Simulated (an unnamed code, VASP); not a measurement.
# NbAs in VASP and in the unnamed code

```
CELL_PARAMETERS angstrom
0.00000 2.92602 2.92602
2.92602 0.00000 2.92602
2.92602 2.92602 0.00000
ATOMIC_POSITIONS crystal
Nb 0.00000 0.00000 0.00000
As 0.25000 0.25000 0.25000
```

Alike in both runs: task relaxation of cell and atoms; functional r2SCAN; k mesh 12 × 12 × 12; occupations gaussian, width 0.1 eV; no spin polarisation.

|  | VASP | unnamed code |
| --- | --- | --- |
| version | VASP 6.6.1 | unnamed code |
| potentials or method | VASP PAW PBE potentials, release 64 (Nb_sv, As) | scalar-relativistic, plane waves, PAW |
| plane-wave cutoff (eV) | 600 | 500 |
| valence electrons in the cell | 18 | 28 |

```csv
,VASP,unnamed code,unnamed code less VASP
"gap on the k mesh at the Fermi level, each at its own relaxed structure (eV)",none,none,-
relaxed volume (Å³/atom),24.23,24.23,+0.004
relaxed length of the cell vector where the two differ most in proportion (Å),4.092,4.092,+0.0002
```

VASP's potentials were made for PBE, not for r2SCAN. A gap of «none» marks a metal or a gap that the smearing closes. VASP's potentials hold 18 valence electrons a cell and the unnamed code's 28, so a difference there can come from the potentials and not from the codes.

Time and hardware:

- unnamed code: 86 s of wall time on 1 thread of an Intel Xeon Platinum 8375C (Ice Lake), started by `dft run input.yaml --threads 1 --pin off --max-ram 2560MiB --backend cpu --events-out ev --progress --plain --runs-dir out`.

Each time is that of a single run on a host shared with other jobs, which can slow it. The unnamed code's time covers its whole relaxation, of 5 steps. The unnamed code was a development build.
